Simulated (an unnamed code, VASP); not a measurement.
## InGa3P2 in VASP and in the unnamed code

```xyz
6
Lattice="4.2565 0.0000 0.0000 0.0000 4.2565 0.0000 0.0000 0.0000 7.2926" Properties=species:S:1:pos:R:3 pbc="T T T"
In    0.0000    0.0000    3.9737
Ga    0.0000    2.1282    7.0437
Ga    2.1282    0.0000    7.0437
Ga    0.0000    0.0000    1.0281
P     2.1282    2.1282    1.6618
P     2.1282    2.1282    6.7074
```

Alike in both runs: task single point; functional PBE; k mesh 4 × 4 × 4; occupations gaussian, width 0.1 eV; no spin polarisation.

|  | VASP | unnamed code |
| --- | --- | --- |
| version | VASP 6.6.1 | unnamed code |
| potentials or method | VASP PAW PBE potentials, release 64 (In_d, Ga_d, P) | scalar-relativistic, plane waves, PAW |
| plane-wave cutoff (eV) | 520 | 420 |
| valence electrons in the cell | 62 | 62 |

VASP gave:

* gap on the k mesh at the Fermi level (eV): none
* pressure (GPa): 16.8
* traceless stress, the component that is largest in VASP (GPa): -16.34
* rms of the force components (eV/Å): 0.697

Question: Which values does the unnamed code return?

Answer: gap on the k mesh at the Fermi level (eV): none; pressure (GPa): 16.8; traceless stress, the component that is largest in VASP (GPa): -16.30; rms of the force components (eV/Å): 0.697.

Atom by atom the forces differ by 0.015 eV/Å (rms over components). A gap of «none» marks a metal or a gap that the smearing closes.

The k mesh is coarse, so the values compare programs but aren't converged.

Run times:

|  | VASP | unnamed code |
| --- | --- | --- |
| wall time | not given | 11 s |
| run on | 1 core | 1 thread |
| processor | Intel Xeon 8259CL | Arm Neoverse V2 |
| launch command | `mpirun -np 1 vasp_std > vasp.out` | `dft run input.yaml --threads 1 --pin off --max-ram 2560MiB --backend cpu --events-out ev --progress --plain --runs-dir out` |

Each time is that of a single run on a host shared with other jobs, which can slow it. A time includes anything else that the run computed. The unnamed code was a development build. These times show the scale of the cost.
